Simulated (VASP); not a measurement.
# HfC (WC type) (P-6m2) in VASP: a series of runs

The runs below take HfC (WC type) through relaxation of shape and atoms at fixed volume, with PBE.

Everything below comes from runs of VASP 6.6.1. Logs are shortened: lines on timing, memory, paths and dates and some standing lists are left out, and cuts for length are marked.

## 1. The cell of the first run

It takes space group P-6m2 (No. 187, hexagonal). Conventional cell: a = 2.651 Å, b = 2.651 Å, c = 2.388 Å, α = 90.00°, β = 90.00°, γ = 120.00°. Hf (site symmetry -6m2) has 6 C at 1.94 Å and 8 Hf at 2.39 to 2.65 Å within 2.7 Å. C (site symmetry -6m2) has 6 Hf at 1.94 Å and 8 C at 2.39 to 2.65 Å within 2.7 Å.

## 2. Relaxation of shape and atoms at fixed volume, PBE

Input file INCAR:

```
ALGO     = Normal         # electronic algorithm
EDIFF    = 1E-6           # SCF threshold, eV
EDIFFG   = -0.005         # ionic threshold
ENCUT    = 600            # plane-wave cutoff, eV
GGA      = PE             # functional
IBRION   = 2              # ionic algorithm
ISIF     = 4              # what is computed and relaxed
ISMEAR   = -1             # smearing method
LASPH    = T              # aspherical terms in the spheres
LCHARG   = F              # write CHGCAR
LREAL    = F              # projectors in reciprocal space
LWAVE    = F              # write WAVECAR
NELM     = 100            # most SCF steps
NSW      = 50             # ionic steps
PREC     = Accurate       # precision mode
SIGMA    = 0.08           # smearing width, eV
```

Input file KPOINTS:

```
k-points
0
Gamma
  14 14 13
```

Input file POSCAR:

```
HfC
1.0
    2.6508979118      0.0000000000      0.0000000000
   -1.3254489559      2.2957449345      0.0000000000
    0.0000000000      0.0000000000      2.3878157414
Hf C
1 1
Direct
    0.0000000000      0.0000000000      0.0000000000
    0.3333333333      0.6666666667      0.5000000000
```

Potentials or basis: VASP PAW PBE potentials, release 64 (Hf_pv, C).

Command:

```console
$ cat potpaw_PBE.64/Hf_pv/POTCAR potpaw_PBE.64/C/POTCAR > POTCAR
$ mpirun -np 1 vasp_std > vasp.out
```

OUTCAR:

```text
EDIFF = 1E-6
   EDIFFG = -0.005
   ENCUT = 600
   GGA = PE
   IBRION = 2
   ISIF = 4
   ISMEAR = -1
   LASPH = T
   LREAL = F
   NELM = 100
   NSW = 50
   PREC = Accurate

 ion  position               nearest neighbor table
   1  0.000  0.000  0.000-   2 1.94   2 1.94   2 1.94   2 1.94   2 1.94   2 1.94
   2  0.333  0.667  0.500-   1 1.94   1 1.94   1 1.94   1 1.94   1 1.94   1 1.94

  LATTYP: Found a hexagonal cell.
 ALAT       =     2.6508979118
 C/A-ratio  =     0.9007573361

  Lattice vectors:

 A1 = (   2.6508979118,   0.0000000000,   0.0000000000)
 A2 = (  -1.3254489559,   2.2957449345,   0.0000000000)
 A3 = (   0.0000000000,   0.0000000000,   2.3878157414)

Analysis of symmetry for initial positions (statically):
=====================================================================
 Subroutine PRICEL returns:
 Original cell was already a primitive cell.

 Routine SETGRP: Setting up the symmetry group for a
 hexagonal supercell.

 Subroutine GETGRP returns: Found 12 space group operations
 (whereof 12 operations were pure point group operations)
 out of a pool of 24 trial point group operations.

The static configuration has the point symmetry D_3h.

Analysis of symmetry for dynamics (positions and initial velocities):
=====================================================================
 Subroutine PRICEL returns:
 Original cell was already a primitive cell.

 Routine SETGRP: Setting up the symmetry group for a
 hexagonal supercell.

 Subroutine GETGRP returns: Found 12 space group operations
 (whereof 12 operations were pure point group operations)
 out of a pool of 24 trial point group operations.

The dynamic configuration has the point symmetry D_3h.

 Subroutine INISYM returns: Found 12 space group operations
 (whereof 12 operations are pure point group operations),
 and found     1 'primitive' translations

----------------------------------------------------------------------------------------

                                     Primitive cell

  volume of cell :      14.5317

  direct lattice vectors                    reciprocal lattice vectors
     2.650897912  0.000000000  0.000000000     0.377230672  0.217794230  0.000000000
    -1.325448956  2.295744935  0.000000000     0.000000000  0.435588460  0.000000000
     0.000000000  0.000000000  2.387815741     0.000000000  0.000000000  0.418792783

  length of vectors
     2.650897912  2.650897912  2.387815741     0.435588460  0.435588460  0.418792783

  position of ions in fractional coordinates (direct lattice)
     0.000000000  0.000000000  0.000000000
     0.333333333  0.666666667  0.500000000

[... 99 lines left out ...]
  Thomas-Fermi vector in A             =   2.711397
   LORBIT       =      0    0 simple, 1 ext, 2 COOP (PROOUT), +10 PAW based schemes
   GGA     = PE    functional components
   LHFCALC =     F    Hartree Fock is set to
   AEXX    =    0.0000 exact exchange contribution
   IVDW    =     0    specifies the selected vdW correction
   LEPSILON=     F    determine dielectric tensor
   LRPA    =     F    only Hartree local field effects (RPA)
 conjugate gradient relaxation of ions
 non-spin polarized calculation
  energy-cutoff  :      600.00
  volume of cell :       14.53
 maximum number of plane-waves:       496
 NGX is ok and might be reduce to    24

--------------------------------------- Ionic step        1  -------------------------------------------

 number of electron      13.9999999 magnetization

 Free energy of the ion-electron system (eV)
  ---------------------------------------------------
  ext. energy  EPLUGINS =         0.00000000
  ---------------------------------------------------
  free energy    TOTEN  =       -11.08562126 eV

  energy without entropy =      -11.07200945  energy(sigma->0) =      -11.07881535

------------------------ aborting loop because EDIFF is reached ----------------------------------------

  FORCE on cell =-STRESS in cart. coord.  units (eV):
  Direction    XX          YY          ZZ          XY          YZ          ZX
  --------------------------------------------------------------------------------------
  -------------------------------------------------------------------------------------
  Total       30.6028883     30.6028883     38.2511375      0.0000000     -0.0000000     -0.0000000
  in kB     3374.0813589   3374.0813590   4217.3290567      0.0000000     -0.0000000     -0.0000000
  external PRESSURE =    3655.1639249 kB  Pullay stress =       0.0000000 kB
[... 59 lines left out ...]
--------------------------------------- Ionic step        3  -------------------------------------------

 number of electron      14.0000002 magnetization

 Free energy of the ion-electron system (eV)
  ---------------------------------------------------
  ext. energy  EPLUGINS =         0.00000000
  ---------------------------------------------------
  free energy    TOTEN  =       -11.33009926 eV

  energy without entropy =      -11.31949720  energy(sigma->0) =      -11.32479823

 E-fermi :  11.3108     XC(G=0): -15.2196

 val. band max:       11.3095014700   @ k =   0.2143   0.1429   0.0769
 cond. band min:      11.3628122193   @ k =   0.2857   0.2143   0.3846
 fundamental gap:      0.0533107494
 Fermi energy:        11.3107547651

 k-point     1 :       0.0000    0.0000    0.0000
  band No.  band energies     occupation
      1     -16.7370      2.00000
      2     -16.1320      2.00000
      3     -16.1320      2.00000
      4      -3.5037      2.00000
      5       7.3834      2.00000
      6       8.5003      2.00000
      7       8.5003      2.00000
      8      13.7272      0.00000
      9      20.8830      0.00000
     10      21.7661      0.00000
     11      21.9432      0.00000
[... 309 lines left out ...]
 k-point    24 :       0.3571    0.2857    0.0000
  band No.  band energies     occupation
      1     -19.8987      2.00000
      2     -19.1038      2.00000
      3     -15.7792      2.00000
      4       3.4395      2.00000
      5       5.4158      2.00000
      6       7.8843      2.00000
      7       8.4620      2.00000
      8      14.6672      0.00000
      9      15.3555      0.00000
     10      17.8593      0.00000
     11      19.5753      0.00000

 [... further k-points ...]

------------------------ aborting loop because EDIFF is reached ----------------------------------------

  FORCE on cell =-STRESS in cart. coord.  units (eV):
  Direction    XX          YY          ZZ          XY          YZ          ZX
  --------------------------------------------------------------------------------------
  -------------------------------------------------------------------------------------
  Total       31.8719643     31.8719643     31.8864830      0.0000000      0.0000000      0.0000000
  in kB     3514.0016717   3514.0016719   3515.6024120      0.0000000      0.0000000      0.0000000
  external PRESSURE =    3514.5352519 kB  Pullay stress =       0.0000000 kB
[... 17 lines left out ...]
  FREE ENERGIE OF THE ION-ELECTRON SYSTEM (eV)
  ---------------------------------------------------
  free  energy   TOTEN  =       -11.3300992578 eV

  energy  without entropy=      -11.3194971985  energy(sigma->0) =      -11.32479823

 reached required accuracy - stopping structural energy minimisation
```

OSZICAR:

```text
N       E                     dE             d eps       ncg     rms          rms(c)
DAV:   1     0.420836921560E+02    0.42084E+02   -0.89294E+03  3704   0.146E+03
DAV:   2    -0.134868820215E+02   -0.55571E+02   -0.52780E+02  4661   0.263E+02
DAV:   3    -0.149589288190E+02   -0.14720E+01   -0.14541E+01  4516   0.327E+01
[... 24 lines left out ...]
DAV:   3    -0.113374047066E+02    0.45440E-01   -0.67189E-02  4750   0.197E+00    0.236E+00
DAV:   4    -0.113302962126E+02    0.71085E-02   -0.15103E-02  4926   0.103E+00    0.120E+00
DAV:   5    -0.113302059919E+02    0.90221E-04   -0.22807E-03  4482   0.375E-01    0.172E-01
DAV:   6    -0.113300996194E+02    0.10637E-03   -0.45528E-04  4073   0.153E-01    0.365E-02
DAV:   7    -0.113300992578E+02    0.36165E-06   -0.93025E-06  4353   0.302E-02
   3 F= -.11330099E+02 E0= -.11324798E+02  d E =-.244478E+00
```

CONTCAR:

```text
HfC
   1.00000000000000
     2.5688515855182836    0.0000000000000000   -0.0000000000000000
    -1.2844257927591418    2.2246907316838209   -0.0000000000000000
     0.0000000000000000   -0.0000000000000000    2.5427800147608397
  Hf              C
     1     1
Direct
     0.0000000000000000    0.0000000000000000    0.0000000000000000
     0.3333333332999970    0.6666666667000030    0.5000000000000000

  0.00000000E+00  0.00000000E+00  0.00000000E+00
  0.00000000E+00  0.00000000E+00  0.00000000E+00
```

Run time: 37 s. Hardware: 1 thread of Intel Xeon Platinum 8488C (Sapphire Rapids), shared host; peak memory 0.17 GiB.

Results:

```
Free energy               : -11.3301 eV
Energy gained by relaxing : 122.2 meV/atom
Ionic steps               : 3
Pressure after relaxing   : 351.5 GPa
Band gap on the k mesh    : zero (bands 7 and 8 overlap by 2.43 eV)
```

Stress tensor (GPa, compression positive):
```
351.40   0.00   0.00
  0.00 351.40   0.00
  0.00   0.00 351.56
```

Step by step:
```csv
step,energy change (eV),largest force (eV/Å),pressure (GPa),volume (Å³)
1,0.0000,0.0000,365.52,14.53
2,-0.0531,0.0000,342.41,14.53
3,-0.2445,0.0000,351.45,14.53
```

Final structure:
```
CELL_PARAMETERS angstrom
2.56885 0.00000 0.00000
-1.28443 2.22469 0.00000
0.00000 0.00000 2.54278
ATOMIC_POSITIONS crystal
Hf 0.00000 0.00000 0.00000
C 0.33333 0.66667 0.50000
```

Caveat: spin-orbit coupling is left out, which moves the levels of the heavy elements.

(Part 1 of 2 ends here.)

The gap in the log of VASP goes by the Fermi energy; the results here count the filled bands.